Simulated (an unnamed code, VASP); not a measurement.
**Si2N in VASP and in the unnamed code**

INCAR

```
  PREC = Accurate
  ENCUT = 1330
  EDIFF = 1E-7
  ISMEAR = 0
  SIGMA = 0.1
  LREAL = False
  LASPH = True
  NELM = 120
  ALGO = Normal
  ISIF = 3
  LWAVE = False
  LCHARG = False
  GGA = PE
  IBRION = 2
  NSW = 90
  EDIFFG = -0.04
  GGA_COMPAT = False
  NELMIN = 4
```

Contents of KPOINTS:

```
Automatic mesh
0
Gamma
  4 8 4
```

POSCAR

```
Si2N
1.0
    4.1702503300      0.0000000000      0.0000000000
    0.0000000000      2.2853843900      0.0000000000
   -0.9379563700      0.0000000000      4.3210454000
Si N
2 1
Direct
    0.5000000000      0.4639600700      0.0000000000
    0.0000000000      0.9409087200      0.0000000000
    0.0000000000      0.6605855100      0.5000000000
```

Input for the unnamed code:

```yaml
crystal:
  lattice:
    - [4.17025033, 0.0, 0.0]
    - [0.0, 2.28538439, 0.0]
    - [-0.93795637, 0.0, 4.3210454]
  atoms:
    - { symbol: Si, position: [0.5, 0.46396007, 0.0] }
    - { symbol: Si, position: [0.0, 0.94090872, 0.0] }
    - { symbol: "N", position: [0.0, 0.66058551, 0.5] }
basis:
  ecutwfc: 420
kpoints:
  mp_grid: { grid: [4, 8, 4] }
hamiltonian:
  xc: pbe
scf:
  occupations: { method: gaussian, width: 0.1 }
  lower_state_search: "off"
output:
  forces: true
  stress: true
  eigenvalues: true
relax:
  adjacent_minimum: "off"
  f_tol: 0.04
  max_steps: 70
  cell: { stress_tol: 0.4 }
```

Alike in both runs: task relaxation of cell and atoms; functional PBE; k mesh 4 × 8 × 4; occupations gaussian, width 0.1 eV; no spin polarisation.

```csv
,VASP,unnamed code
version,VASP 6.6.1,unnamed code
potentials or method,"VASP PAW PBE potentials, release 64 (Si, N_h)","scalar-relativistic, plane waves, PAW"
plane-wave cutoff (eV),1330,420
valence electrons in the cell,13,13
```

```csv
,VASP,unnamed code,unnamed code less VASP
"gap on the k mesh at the Fermi level, each at its own relaxed structure (eV)",none,none,-
relaxed volume (Å³/atom),12.74,11.34,-1.402
relaxed length of the cell vector where the two differ most in proportion (Å),3.645,4.166,+0.5205
```

A gap of «none» marks a metal or a gap that the smearing closes. One of these differences is far larger than is usual between the two programs; its cause wasn't traced.

The k mesh is coarse, so the values compare programs but aren't converged.

How long it took:

- unnamed code: 221 s of wall time on 1 thread of an Intel Xeon at 2.5 GHz (Skylake/Cascade Lake), started by `dft run input.yaml --threads 1 --pin off --max-ram 2560MiB --backend cpu --events-out ev --progress --plain --runs-dir out`.

Each time is that of a single run on a shared host, so it is rough. The unnamed code's time covers its whole relaxation, of 43 steps. The unnamed code was a development build. These times show the scale of the cost.
